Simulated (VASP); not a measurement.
Input of a VASP 6.6.1 run:

File INCAR:

```
  PREC = Accurate
  ENCUT = 500
  EDIFF = 1E-6
  ISMEAR = 0
  SIGMA = 0.2
  LREAL = F
  LASPH = T
  NELM = 120
  ALGO = Normal
  ISIF = 2
  LWAVE = F
  LCHARG = F
  GGA = PE
  NBANDS = 31
  GGA_COMPAT = F
```

Contents of KPOINTS:

```
regular mesh
0
Gamma
  4 4 2
```

Contents of POSCAR:

```
GeSe5
1.0
    5.4215673544      0.0000000029      0.0000000000
   -2.7107836797      4.6952150558      0.0000000000
    0.0000000000      0.0000000000      8.5055248947
Ge Se
1 5
Direct
    0.0000000000      0.0000000000      0.5000000000
    0.3333333333      0.6666666667      0.0000000000
    0.6666666667      0.3333333333      0.0000000000
    0.5000000000      0.0000000000      0.5000000000
    0.0000000000      0.5000000000      0.5000000000
    0.5000000000      0.5000000000      0.5000000000
```

Potentials or basis: VASP PAW PBE potentials, release 64 (Ge_d, Se).

The run is started by

```console
$ cat potpaw_PBE.64/Ge_d/POTCAR potpaw_PBE.64/Se/POTCAR > POTCAR
$ mpirun -np 1 vasp_std > vasp.out
```

(1) What does it give for the pressure?

(2) Estimate the band gap on the k mesh.

Results:

(1) 0.0 GPa.

(2) zero (bands 22 and 23 overlap by 0.77 eV).

Caveat: the k points lie up to 0.37 Å⁻¹ apart, too coarse for converged energies and pressures of a metal; this functional lacks dispersion, which binds layers or chains, so the pressure and a relaxed spacing across them are unreliable.

Time and hardware: the PBE single point behind this (6 atoms in its input) took 42 s of wall time on one MPI rank of Intel Xeon 8481C. The host was shared with other jobs.
